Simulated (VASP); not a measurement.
Here is a VASP 6.6.1 calculation.

The input POSCAR:

```
Os
1.0
    0.0000000000      1.9102056067      1.9102056067
    1.9102056067      0.0000000000      1.9102056067
    1.9102056067      1.9102056067      0.0000000000
Os
1
Direct
    0.0000000000      0.0000000000      0.0000000000
```

The input INCAR.step1:

```
SYSTEM = Os
ALGO = Normal ; EDIFF = 1E-5
ENCUT = 660 ; GGA = PE
GGA_COMPAT = .False. ; ISMEAR = 0
LASPH = .True. ; LCHARG = .False.
LREAL = .False. ; LWAVE = .True.
NBANDS = 10 ; NELM = 120
PREC = Accurate ; SIGMA = 0.1
```

Contents of INCAR.step2:

```
SYSTEM = Os
ALGO = Normal ; EDIFF = 1E-6
ENCUT = 660 ; GGA_COMPAT = .False.
ISIF = 2 ; ISMEAR = 0
ISTART = 1 ; LASPH = .True.
LCHARG = .False. ; LMIXTAU = .True.
LREAL = .False. ; LWAVE = .False.
METAGGA = R2SCAN ; NBANDS = 10
NELM = 120 ; PREC = Accurate
SIGMA = 0.1
```

KPOINTS

```
k-points
0
Gamma
  18 18 18
  0 0 0
```

Potentials or basis: VASP PAW PBE potentials, release 64 (Os).

Run with:

```bash
$ cat potpaw_PBE.64/Os/POTCAR > POTCAR
$ cp INCAR.step1 INCAR
$ mpirun -np 1 vasp_std > vasp.out
$ cp INCAR.step2 INCAR
$ mpirun -np 1 vasp_std > vasp.out
```

Question: What does it give for the band gap on the k mesh?

Answer: Zero (bands 4 and 5 overlap by 3.99 eV).

Question: Estimate the pressure.

Answer: 5.1 GPa.

Caveat: the cell stands under pressure; the PAW data sets were made with another functional, which shifts forces and pressure a little; spin-orbit coupling is left out, which moves the levels of the heavy elements.

The r2SCAN single point behind this needed 93 s (wall time) on one MPI rank of Intel Xeon 8481C. The host was shared, so the time is rough.
